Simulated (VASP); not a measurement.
## TiH: single point with revPBE+D3(BJ)

The system is TiH.

```
CELL_PARAMETERS angstrom
2.85072 0.00000 0.00000
-1.42536 2.46879 0.00000
0.00000 0.00000 4.77978
ATOMIC_POSITIONS crystal
Ti 0.33333 0.66667 0.00387
Ti 0.66667 0.33333 0.50387
H 0.33333 0.66667 0.37113
H 0.66667 0.33333 0.87113
```

| Property | Result |
| --- | --- |
| Program | VASP 6.6.1 |
| Task | single point |
| Functional | revPBE |
| Dispersion | D3(BJ) |
| Potentials or basis | VASP PAW PBE potentials, release 64 (Ti_sv, H) |
| Cutoff | 500 eV |
| k mesh | 6 × 6 × 4 |
| Occupations | methfessel-paxton, width 0.05 eV |
| Spin | no spin polarisation |

```json
{"Pressure": "19.7 GPa", "Band gap on the k mesh": "zero (band 13 reaches 9.98 eV, above the bottom of band 14 at 8.40 eV)", "Dispersion energy per atom": "-0.795 eV"}
```

Levels at points of the mesh, in eV from the Fermi level:
```tsv
k point	band 8	band 9	band 10	band 11	band 12	band 13	band 14	band 15	band 16	band 17
(0.00, 0.00, 0.00)	-32.49	-9.55	-6.90	-1.09	0.22	0.51	0.51	0.94	0.94	1.87
(0.50, 0.00, 0.00)	-32.65	-6.86	-6.07	-2.36	-2.02	0.02	0.55	0.66	3.55	3.70
(0.00, 0.00, 0.50)	-32.61	-8.10	-8.10	-1.21	-1.21	0.49	0.49	0.49	0.49	2.91
(0.50, 0.00, 0.50)	-32.70	-6.34	-6.34	-2.36	-2.36	0.28	0.28	1.80	1.80	3.69
```

Wall time 9.1 s on 1 thread of AMD EPYC 9R45 96-Core Processor (Zen 5), with other jobs on the host, peak memory 0.14 GiB.

Caveat: the k points lie up to 0.42 Å⁻¹ apart; the PAW data sets were made with another functional, which shifts forces and pressure a little; pairwise dispersion overbinds metals, which lowers pressure and volume.
